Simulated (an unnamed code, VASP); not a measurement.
**Two plane-wave programs on Ge2Te3O**

```
Ge Te O
1.0
     6.22261    0.00000    0.00000
    -3.11131    5.38894    0.00000
     0.00000    0.00000    6.58178
Ge Te O
2 3 1
Cartesian
  0.0000 0.0000 5.0857
  0.0000 0.0000 1.4961
  3.1113 0.0000 0.0000
  -1.5557 2.6945 0.0000
  1.5557 2.6945 0.0000
  0.0000 0.0000 3.2909
```

Alike in both runs: functional PBE; k mesh 6 × 6 × 6; occupations gaussian, width 0.1 eV; no spin polarisation.

The unnamed code relaxed the structure, and its values are those at the end. VASP's run is a single point on that final structure, the one shown.

```csv
,VASP,unnamed code
version,VASP 6.6.1,unnamed code
potentials or method,"VASP PAW PBE potentials, release 64 (Ge_d, Te, O)","scalar-relativistic, plane waves, PAW"
plane-wave cutoff (eV),520,420
valence electrons in the cell,52,82
```

The unnamed code gave:

| Item | Value |
| --- | --- |
| gap on the k mesh at the Fermi level (eV) | none |
| pressure (GPa) | 0.0 |

**Question.** What did VASP give for the same quantities?

**Answer.** gap on the k mesh at the Fermi level (eV): none; pressure (GPa): -0.1.

A gap of «none» marks a metal or a gap that the smearing closes. VASP's potentials hold 52 valence electrons a cell and the unnamed code's 82, so a difference there can come from the potentials and not from the codes.

Spin-orbit coupling is off throughout.

How long it took:

|  | unnamed code | VASP |
| --- | --- | --- |
| wall time | 38 s | not given |
| run on | 1 thread | 1 core |
| processor | AMD EPYC 9R45 (Zen 5) | Intel Xeon 8259CL |
| launch command | `dft run input.yaml --threads 1 --pin off --max-ram 2560MiB --backend cpu --events-out ev --progress --plain --runs-dir out` | `mpirun -np 1 vasp_std > vasp.out` |

Each run was timed once on a host shared with other jobs, which can slow it. The unnamed code's time covers its whole relaxation, of 5 steps. The unnamed code was a development build.
